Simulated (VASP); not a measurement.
# Mg4SiPt2: single point with PBE

The system is Mg4SiPt2.

```
Mg Pt Si
1.0
     2.27856    3.79940    0.06406
    -2.15135    3.72595   -0.01554
     0.15984    0.05626    8.71526
Mg Pt Si
4 2 1
Direct
  0.32772 0.30902 0.59218
  0.73985 0.65056 0.08968
  0.36200 0.26952 0.94705
  0.72783 0.58799 0.41081
  0.37364 0.29610 0.25750
  0.66484 0.63150 0.76365
  0.04337 0.92962 0.77828
```

```
Program                : VASP 6.6.1
Task                   : single point
Functional             : PBE
Potentials or basis    : VASP PAW PBE potentials, release 64 (Mg, Pt, Si)
Cutoff                 : 520 eV
k mesh                 : 4 × 4 × 2
Occupations            : methfessel-paxton, width 0.15 eV
Spin                   : no spin polarisation
Dipole correction      : no
Further INCAR settings : ALGO = Normal; EDIFF = 1e-06; NBANDS = 25
```

- Pressure: -4.9 GPa
- Largest force: 1.160 eV/Å
- Band gap on the k mesh: zero (bands 16 and 17 overlap by 2.10 eV)

Forces on the atoms (eV/Å):
```
Mg   0.556  0.062  0.258
Mg  -0.081 -0.592  0.933
Mg   0.043  0.644 -0.964
Mg  -0.353 -0.071 -0.296
Pt   0.059 -0.087  0.144
Pt   0.740  0.282  0.111
Si  -0.964 -0.238 -0.185
```

Stress tensor (GPa, compression positive):
```
-3.80  0.33 -0.45
 0.33 -6.58 -0.52
-0.45 -0.52 -4.21
```

Levels at points of the mesh, in eV from the Fermi level:
| k point | band 13 | band 14 | band 15 | band 16 | band 17 | band 18 | band 19 | band 20 |
| --- | --- | --- | --- | --- | --- | --- | --- | --- |
| (0.00, 0.00, 0.00) | -2.18 | -0.10 | 0.70 | 1.23 | 2.04 | 2.41 | 2.88 | 3.21 |
| (0.50, 0.00, 0.00) | -1.84 | -1.79 | -1.50 | -1.47 | -0.60 | 1.69 | 2.32 | 2.62 |
| (0.00, 0.50, 0.00) | -1.78 | -1.67 | -1.42 | -1.24 | -0.65 | 1.51 | 1.93 | 2.25 |
| (0.50, 0.50, 0.00) | -1.67 | -1.54 | -1.47 | -1.24 | -0.75 | 1.54 | 1.91 | 2.16 |
| (0.00, 0.00, 0.50) | -2.17 | -1.59 | 0.71 | 1.35 | 2.04 | 2.99 | 3.32 | 3.45 |
| (0.50, 0.00, 0.50) | -1.84 | -1.78 | -1.42 | -0.59 | -0.14 | 0.58 | 1.96 | 2.32 |
| (0.00, 0.50, 0.50) | -1.86 | -1.59 | -1.35 | -0.57 | -0.21 | 0.87 | 1.68 | 1.92 |
| (0.50, 0.50, 0.50) | -1.87 | -1.58 | -1.40 | -0.59 | -0.11 | 0.67 | 1.71 | 1.99 |

Run time: 55 s on 1 thread of Intel Xeon 8481C, on a shared host, peak memory 0.31 GiB.

Caveat: the k points lie up to 0.42 Å⁻¹ apart, too coarse for converged energies and pressures of a metal; spin-orbit coupling is left out, which moves the levels of the heavy elements; forces of over 1 eV/Å act on the atoms, so gaps and moduli don't describe the material at rest.
